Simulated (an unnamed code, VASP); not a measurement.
# One calculation of Cu, two programs

```
Cu
1.0
     0.00000    1.75918    1.75918
     1.75918    0.00000    1.75918
     1.75918    1.75918    0.00000
Cu
1
Direct
  0.00000 0.00000 0.00000
```

Alike in both runs: functional LDA; k mesh 28 × 28 × 28; occupations fermi-dirac, width 0.15 eV; no spin polarisation.

The unnamed code relaxed the structure, and its values are those at the end. VASP's run is a single point on that final structure, the one shown.

|  | VASP | unnamed code |
| --- | --- | --- |
| version | VASP 6.6.1 | unnamed code |
| potentials or method | VASP PAW LDA potentials, release 64 (Cu_sv_GW), cutoff 700 eV | scalar-relativistic, plane waves, PAW |
| valence electrons in the cell | 19 | 19 |

The unnamed code gave:

* gap on the k mesh at the Fermi level (eV): none
* pressure (GPa): 0.0

Q: Which values does VASP return?

A: gap on the k mesh at the Fermi level (eV): none; pressure (GPa): -4.3.

LDA's correlation is that of Perdew and Zunger in VASP and of Perdew and Wang (1992) in the unnamed code. A gap of «none» marks a metal or a gap that the smearing closes. One of these differences is far larger than is usual between the two programs; its cause wasn't traced.

Run times:

|  | unnamed code | VASP |
| --- | --- | --- |
| wall time | 7.5 s | not given |
| run on | 4 threads | 1 core |
| processor | AMD EPYC 7R43 (Zen 3) | AMD EPYC 9R45 (Zen 5) |
| launch command | `dft run input.yaml --threads 4 --pin off --max-ram 10240MiB --backend cpu --events-out ev --progress --plain --runs-dir out` | `mpirun -np 1 vasp_std > vasp.out` |

Each time is that of a single run on a host shared with other jobs, which can slow it. The unnamed code's time covers its whole relaxation, of 4 steps. The unnamed code was a development build. These times show the scale of the cost.
